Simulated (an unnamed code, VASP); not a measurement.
**Sn4CO5 in VASP and in the unnamed code**

```xyz
10
Lattice="3.8364 0.0000 0.0000 0.0000 6.1139 0.0000 0.0000 0.0000 23.5717" Properties=species:S:1:pos:R:3 pbc="T T T"
O     0.0000    2.4072    4.0000
O     1.9182    3.6109    5.4936
O     0.0000    4.8248    6.9798
O     1.9182    6.0618    8.4217
O     2.8773    7.5903   11.5217
Sn    1.9182    1.5056    4.7266
Sn    0.0000    4.5125    4.7670
Sn    1.9182    3.9648    7.7753
Sn    0.0000    0.7274    7.6984
C     2.8773    7.5903   12.6717
```

Alike in both runs: task single point; functional PBE; dispersion D3(BJ); k mesh 7 × 5 × 1; occupations gaussian, width 0.1 eV; no spin polarisation.

|  | VASP | unnamed code |
| --- | --- | --- |
| version | VASP 6.6.1 | unnamed code |
| potentials or method | VASP PAW PBE potentials, release 64 (O, Sn_d, C) | scalar-relativistic, plane waves, PAW |
| plane-wave cutoff (eV) | 520 | 420 |
| valence electrons in the cell | 90 | 90 |

The unnamed code gave:

* gap on the k mesh at the Fermi level (eV): 0.92
* least direct gap on the mesh (eV): 0.97
* rms of the force components (eV/Å): 0.510

**Question.** Estimate VASP's values.

**Answer.** gap on the k mesh at the Fermi level (eV): 0.91; least direct gap on the mesh (eV): 0.96; rms of the force components (eV/Å): 0.362.

Noted on VASP's run: the standard files for N, O and F lose accuracy on very short bonds.

Cost of the runs:

- unnamed code: 42 s of wall time on 2 threads of an Arm Neoverse V2, started by `dft run input.yaml --threads 2 --pin off --max-ram 6144MiB --backend cpu --events-out ev --progress --plain --runs-dir out`.

Each time is that of a single run on a shared host, so it is rough. A time includes anything else that the run computed. The unnamed code was a development build.
